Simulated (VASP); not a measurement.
A run of VASP 6.6.1:

INCAR

```
ALGO = Normal
EDIFF = 1E-6
ENCUT = 400
GGA = PS
GGA_COMPAT = F
ISIF = 2
ISMEAR = -1
ISPIN = 2
LASPH = T
LCHARG = F
LMAXMIX = 4
LORBIT = 11
LREAL = F
LWAVE = F
MAGMOM = 0 0 0 0 0 0 0 0 0 0 0 0 0
NBANDS = 64
NELM = 200
NELMDL = -8
PREC = Accurate
SIGMA = 0.05
```

Contents of KPOINTS:

```
k-points
0
Gamma
  2 2 1
```

Contents of POSCAR:

```
Zr4HSe8
1.0
    7.6000000000      0.0000000000      0.0000000000
   -3.8000000000      6.5817930000      0.0000000000
    0.0000000000      0.0000000000     14.9000000000
Zr Se H
4 8 1
Direct
    0.0020700962      0.0041312451      0.1623632215
    0.0071681338      0.5199675833      0.1608473826
    0.4895340542      0.0050899504      0.1601702685
    0.4956591369      0.5051427476      0.1608559060
    0.3371374328      0.1778498655      0.2674686577
    0.1639878089      0.3406337756      0.0590225503
    0.3274163911      0.6701988349      0.2670078523
    0.1622718150      0.8364631036      0.0542753691
    0.8098254119      0.1379987186      0.2808206711
    0.6654707138      0.3373919538      0.0602081879
    0.8318129095      0.6752195033      0.2679295973
    0.6714925860      0.8481225405      0.0590802685
    0.8792816211      0.3659714002      0.2963259732
```

Potentials or basis: VASP PAW PBE potentials, release 64 (Zr_sv, Se, H).

The run is started by

```console
$ cat potpaw_PBE.64/Zr_sv/POTCAR potpaw_PBE.64/Se/POTCAR potpaw_PBE.64/H/POTCAR > POTCAR
$ mpirun -np 1 vasp_std > vasp.out
```

Hardware: 1 thread of Oxide Virtual Turin-like Processor (shared host).

**Question.** How long does it take, and how much memory?

**Answer.** Wall time 9.6 min on 1 thread of Oxide Virtual Turin-like Processor, with other jobs on the host, peak memory 0.78 GiB. Counts: scf iterations 26, k points 4.
